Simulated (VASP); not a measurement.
# Rb2BrF3 (R-3m) in VASP: single point with PBE

Aim: the single point of Rb2BrF3 with PBE.

All numbers are computed with VASP 6.6.1; they aren't measurements. Logs are shortened: lines on timing, memory, paths and dates and some standing lists are left out, and cuts for length are marked.

### 1 The cell of the first run

The structure is trigonal, space group R-3m (No. 166). The conventional cell has a = 6.741 Å, b = 6.741 Å, c = 14.161 Å, α = 90.00°, β = 90.00°, γ = 120.00°. Rb (site symmetry 3m) has 2 F at 2.50 to 2.62 Å within 3.3 Å. Within 2.6 Å of Br (site symmetry -3m) lie 2 F at 1.96 Å. F (site symmetry 3m) has 1 Br at 1.96 Å and 1 Rb at 2.62 Å within 2.7 Å. F (site symmetry -3m) has 2 Rb at 2.50 Å within 3.3 Å.

The cell was generated, and may not be a known phase.

### 2 Single point, PBE

INCAR reads:

```
SYSTEM = Rb2BrF3
PREC = Accurate
ENCUT = 600
EDIFF = 1E-6
ISMEAR = 0
SIGMA = 0.1
LREAL = .False.
LASPH = .True.
NELM = 120
ALGO = Normal
ISIF = 2
LWAVE = .False.
LCHARG = .True.
GGA = PE
LELF = .True.
LVHAR = .True.
NBANDS = 32
GGA_COMPAT = .False.
```

KPOINTS reads:

```
Automatic mesh
0
Gamma
  3 3 3
  0 0 0
```

POSCAR reads:

```
Rb2BrF3
1.0
    3.3705595449      1.9459934606      4.7202995206
   -3.3705595449      1.9459934606      4.7202995206
    0.0000000000     -3.8919869211      4.7202995206
Rb Br F
2 1 3
Direct
    0.3232470511      0.3232470511      0.3232470511
    0.6767529489      0.6767529489      0.6767529489
    0.0000000000      0.0000000000      0.0000000000
    0.1382599686      0.1382599686      0.1382599686
    0.8617400314      0.8617400314      0.8617400314
    0.5000000000      0.5000000000      0.5000000000
```

Potentials or basis: VASP PAW PBE potentials, release 64 (Rb_sv, Br, F).

Started as:

```console
cat potpaw_PBE.64/Rb_sv/POTCAR potpaw_PBE.64/Br/POTCAR potpaw_PBE.64/F/POTCAR > POTCAR
mpirun -np 1 vasp_std > vasp.out
```

OUTCAR:

```text
SYSTEM = Rb2BrF3
   PREC = Accurate
   ENCUT = 600
   EDIFF = 1E-6
   ISMEAR = 0
   LREAL = .False.
   LASPH = .True.
   NELM = 120
   ISIF = 2
   GGA = PE

 ion  position               nearest neighbor table
   1  0.323  0.323  0.323-   6 2.50   4 2.62   3 3.89   3 3.89   3 3.89   2 3.90   2 3.90   2 3.90
                             2 5.01
   2  0.677  0.677  0.677-   6 2.50   5 2.62   3 3.89   3 3.89   3 3.89   1 3.90   1 3.90   1 3.90
                             1 5.01
   3  0.000  0.000  0.000-   4 1.96   5 1.96   2 3.89   1 3.89   2 3.89   2 3.89   1 3.89   1 3.89

   4  0.138  0.138  0.138-   3 1.96   1 2.62
   5  0.862  0.862  0.862-   3 1.96   2 2.62
   6  0.500  0.500  0.500-   1 2.50   2 2.50

  LATTYP: Found a trigonal (rhomboedric) cell.
 ALAT       =     6.1179073022
 COS(alpha) =     0.3929447509

  Lattice vectors:

 A1 = (   3.3705595449,   1.9459934606,   4.7202995206)
 A2 = (  -3.3705595449,   1.9459934606,   4.7202995206)
 A3 = (   0.0000000000,  -3.8919869211,   4.7202995206)

Analysis of symmetry for initial positions (statically):
=====================================================================
 Subroutine PRICEL returns:
 Original cell was already a primitive cell.

 Routine SETGRP: Setting up the symmetry group for a
 trigonal (rhombohedral) supercell.

 Subroutine GETGRP returns: Found 12 space group operations
 (whereof 12 operations were pure point group operations)
 out of a pool of 12 trial point group operations.

The static configuration has the point symmetry D_3d.

Analysis of symmetry for dynamics (positions and initial velocities):
=====================================================================
 Subroutine PRICEL returns:
 Original cell was already a primitive cell.

 Routine SETGRP: Setting up the symmetry group for a
 trigonal (rhombohedral) supercell.

 Subroutine GETGRP returns: Found 12 space group operations
 (whereof 12 operations were pure point group operations)
 out of a pool of 12 trial point group operations.

The dynamic configuration has the point symmetry D_3d.

 Subroutine INISYM returns: Found 12 space group operations
 (whereof 12 operations are pure point group operations),
 and found     1 'primitive' translations

----------------------------------------------------------------------------------------

                                     Primitive cell

  volume of cell :     185.7651

  direct lattice vectors                    reciprocal lattice vectors
     3.370559545  1.945993461  4.720299521     0.148343322  0.085646057  0.070616988
    -3.370559545  1.945993461  4.720299521    -0.148343322  0.085646057  0.070616988
     0.000000000 -3.891986921  4.720299521     0.000000000 -0.171292114  0.070616988

  length of vectors
     6.117907302  6.117907302  6.117907302     0.185277487  0.185277487  0.185277487

  position of ions in fractional coordinates (direct lattice)
     0.323247051  0.323247051  0.323247051
     0.676752949  0.676752949  0.676752949
     0.000000000  0.000000000  0.000000000
     0.138259969  0.138259969  0.138259969
     0.861740031  0.861740031  0.861740031
     0.500000000  0.500000000  0.500000000

  ion indices of the primitive-cell ions
   primitive index   ion index
                 1           1
                 2           2
                 3           3
                 4           4
                 5           5
                 6           6

----------------------------------------------------------------------------------------

 KPOINTS: Automatic mesh

Automatic generation of k-mesh.
 Grid dimensions read from file:
 generate k-points for:    3    3    3

 Generating k-lattice:

  Cartesian coordinates                     Fractional coordinates (reciprocal lattice)
     0.049447774  0.028548686  0.023538996     0.333333333  0.000000000  0.000000000
    -0.049447774  0.028548686  0.023538996     0.000000000  0.333333333  0.000000000
     0.000000000 -0.057097371  0.023538996     0.000000000  0.000000000  0.333333333

  Length of vectors
     0.061759162  0.061759162  0.061759162

  Shift w.r.t. Gamma in fractional coordinates (k-lattice)
     0.000000000  0.000000000  0.000000000

 Subroutine IBZKPT returns following result:
 ===========================================

 Found      6 irreducible k-points:

 Following reciprocal coordinates:
            Coordinates               Weight
  0.000000  0.000000  0.000000      1.000000
  0.333333 -0.000000  0.000000      6.000000
  0.333333  0.333333  0.000000      6.000000
 -0.333333  0.333333  0.000000      6.000000
  0.333333  0.333333  0.333333      2.000000
 -0.333333  0.333333  0.333333      6.000000
   k-points           NKPTS =      6   k-points in BZ     NKDIM =      6   number of bands    NBANDS=     32
   number of dos      NEDOS =    301   number of ions     NIONS =      6
   total plane-waves  NPLWV = 125000
   dimension x,y,z NGX =    50 NGY =   50 NGZ =   50
   dimension x,y,z NGXF=   100 NGYF=  100 NGZF=  100
   ions per type =               2   1   3
   NGX,Y,Z   is equivalent  to a cutoff of  13.59, 13.59, 13.59 a.u.
   NGXF,Y,Z  is equivalent  to a cutoff of  27.17, 27.17, 27.17 a.u.
 SYSTEM =  Rb2BrF3
   PREC   = accura    normal or accurate (medium, high low for compatibility)
   ISTART =      0    job   : 0-new  1-cont  2-samecut
   ICHARG =      2    charge: 1-file 2-atom 10-const
   ISPIN  =      1    spin polarized calculation?
   LNONCOLLINEAR =      F non collinear calculations
   LSORBIT =      F    spin-orbit coupling
   LASPH  =      T    aspherical Exc in radial PAW
   ENCUT  =  600.0 eV  44.10 Ry    6.64 a.u.  12.22 12.22 12.22*2*pi/ulx,y,z
   NELM   =    120;   NELMIN=  2; NELMDL= -5     # of ELM steps
   EDIFF  = 0.1E-05   stopping-criterion for ELM
   LREAL  =      F    real-space projection
   EDIFFG = 0.1E-04   stopping-criterion for IOM
   NSW    =      0    number of steps for IOM
   IBRION =     -1    ionic relax: 0-MD 1-quasi-New 2-CG
   NFREE  =      0    steps in history (QN), initial steepest desc. (CG)
   ISIF   =      2    stress and relaxation
   ISYM   =      2    0-nonsym 1-usesym 2-fastsym
   POTIM  = 0.5000    time-step for ionic-motion
   TEBEG  =    0.0;   TEEND  =   0.0 temperature during run
   PSTRESS=    0.0 pullay stress
   NELECT =      46.0000    total number of electrons
   NUPDOWN=      -1.0000    fix difference up-down
   EMIN   =  10.00;   EMAX   =-10.00  energy-range for DOS
   EFERMI =   0.00;   METHOD = LEGACY
   ISMEAR =     0;   SIGMA  =   0.10  broadening in eV -4-tet -1-fermi 0-gaus
   EFERMI_NEDOS =   21; number of points for ismear=-14 and -15
   IALGO  =     38    algorithm
   IMIX   =      4    mixing-type and parameters
     AMIX     =   0.40;   BMIX     =  1.00
     AMIX_MAG =   1.60;   BMIX_MAG =  1.00
  volume/ion in A,a.u.               =      30.96       208.93
  Fermi-wavevector in a.u.,A,eV,Ry     =   1.028031  1.942696 14.379275  1.056847
  Thomas-Fermi vector in A             =   2.162006
   LORBIT       =      0    0 simple, 1 ext, 2 COOP (PROOUT), +10 PAW based schemes
   GGA     = PE    functional components
   LHFCALC =     F    Hartree Fock is set to
   AEXX    =    0.0000 exact exchange contribution
   IVDW    =     0    specifies the selected vdW correction
   LEPSILON=     F    determine dielectric tensor
   LRPA    =     F    only Hartree local field effects (RPA)
 non-spin polarized calculation
 Gauss-broadening in eV      SIGMA  =   0.10
  energy-cutoff  :      600.00
  volume of cell :      185.77
 maximum number of plane-waves:      6247
 NGX is ok and might be reduce to    50

 number of electron      46.0000018 magnetization

 Free energy of the ion-electron system (eV)
  ---------------------------------------------------
  ext. energy  EPLUGINS =         0.00000000
  ---------------------------------------------------
  free energy    TOTEN  =       -19.90050157 eV

  energy without entropy =      -19.90050157  energy(sigma->0) =      -19.90050157

 E-fermi :  -1.8523     XC(G=0):  -6.7678

 val. band max:       -2.4239996513   @ k =   0.3333   0.3333   0.0000
 cond. band min:       1.0510142415   @ k =   0.3333   0.3333   0.3333
 fundamental gap:      3.4750138928
 Fermi energy:        -1.8523189082

 k-point     1 :       0.0000    0.0000    0.0000
  band No.  band energies     occupation
      1     -27.2708      2.00000
      2     -27.2070      2.00000
      3     -23.9813      2.00000
      4     -23.7836      2.00000
      5     -20.9119      2.00000
      6     -16.2118      2.00000
[... 24 lines left out ...]
     31       6.3385      0.00000
     32       6.4312      0.00000

 k-point     2 :       0.3333   -0.0000    0.0000
  band No.  band energies     occupation
      1     -27.2583      2.00000
      2     -27.2191      2.00000
      3     -23.9796      2.00000
      4     -23.7865      2.00000
      5     -20.9124      2.00000
      6     -16.2150      2.00000
[... 24 lines left out ...]
     31       5.9361      0.00000
     32       6.8122      0.00000

 k-point     3 :       0.3333    0.3333    0.0000
  band No.  band energies     occupation
      1     -27.2546      2.00000
      2     -27.2223      2.00000
      3     -23.9779      2.00000
      4     -23.7893      2.00000
      5     -20.9129      2.00000
      6     -16.2148      2.00000
[... 24 lines left out ...]
     31       5.9677      0.00000
     32       6.1404      0.00000

 k-point     4 :      -0.3333    0.3333    0.0000
  band No.  band energies     occupation
      1     -27.2431      2.00000
      2     -27.2339      2.00000
      3     -23.9780      2.00000
      4     -23.7892      2.00000
      5     -20.9130      2.00000
      6     -16.2161      2.00000
[... 24 lines left out ...]
     31       6.1634      0.00000
     32       6.1928      0.00000

 k-point     5 :       0.3333    0.3333    0.3333
  band No.  band energies     occupation
      1     -27.2627      2.00000
      2     -27.2137      2.00000
      3     -23.9762      2.00000
      4     -23.7919      2.00000
      5     -20.9135      2.00000
      6     -16.2113      2.00000
[... 24 lines left out ...]
     31       5.9600      0.00000
     32       5.9600      0.00000

 k-point     6 :      -0.3333    0.3333    0.3333
  band No.  band energies     occupation
      1     -27.2497      2.00000
      2     -27.2268      2.00000
      3     -23.9760      2.00000
      4     -23.7922      2.00000
      5     -20.9134      2.00000
      6     -16.2144      2.00000
[... 24 lines left out ...]
     31       6.0696      0.00000
     32       6.1068      0.00000

------------------------ aborting loop because EDIFF is reached ----------------------------------------

  FORCE on cell =-STRESS in cart. coord.  units (eV):
  Direction    XX          YY          ZZ          XY          YZ          ZX
  --------------------------------------------------------------------------------------
  -------------------------------------------------------------------------------------
  Total        0.4638225      0.4638225      0.2703320      0.0000000      0.0000000      0.0000000
  in kB        4.0003519      4.0003519      2.3315453      0.0000000      0.0000000      0.0000000
  external PRESSURE =       3.4440830 kB  Pullay stress =       0.0000000 kB

 VOLUME and BASIS-vectors are now :
 -----------------------------------------------------------------------------
  energy-cutoff  :      600.00
  volume of cell :      185.77
      direct lattice vectors                 reciprocal lattice vectors
     3.370559545  1.945993461  4.720299521     0.148343322  0.085646057  0.070616988
    -3.370559545  1.945993461  4.720299521    -0.148343322  0.085646057  0.070616988
     0.000000000 -3.891986921  4.720299521     0.000000000 -0.171292114  0.070616988

 POSITION                                       TOTAL-FORCE (eV/Angst)
 -----------------------------------------------------------------------------------
      0.00000      0.00000      4.57747         0.000000     -0.000000     -0.013832
      0.00000      0.00000      9.58343         0.000000      0.000000      0.013832
      0.00000      0.00000      0.00000         0.000000      0.000000     -0.000000
      0.00000      0.00000      1.95789         0.000000      0.000000      0.045796
      0.00000      0.00000     12.20301         0.000000     -0.000000     -0.045796
      0.00000      0.00000      7.08045        -0.000000      0.000000     -0.000000
 -----------------------------------------------------------------------------------
    total drift:                                0.000000     -0.000000     -0.000000

  FREE ENERGIE OF THE ION-ELECTRON SYSTEM (eV)
  ---------------------------------------------------
  free  energy   TOTEN  =       -19.9005015692 eV

  energy  without entropy=      -19.9005015692  energy(sigma->0) =      -19.90050157
```

Run time: 76 s. Hardware: 1 thread of Intel Xeon 8481C, shared host; peak memory 0.36 GiB.

Results:

| Quantity | Value |
| --- | --- |
| Free energy | -19.9005 eV |
| Pressure | 0.3 GPa |
| Largest force | 0.046 eV/Å |
| Band gap on the k mesh | 3.48 eV |

Forces on the atoms (eV/Å):
```
Rb   0.000  0.000 -0.014
Rb   0.000  0.000  0.014
Br   0.000  0.000  0.000
F    0.000  0.000  0.046
F    0.000  0.000 -0.046
F    0.000  0.000  0.000
```

A k mesh can miss the band edges.
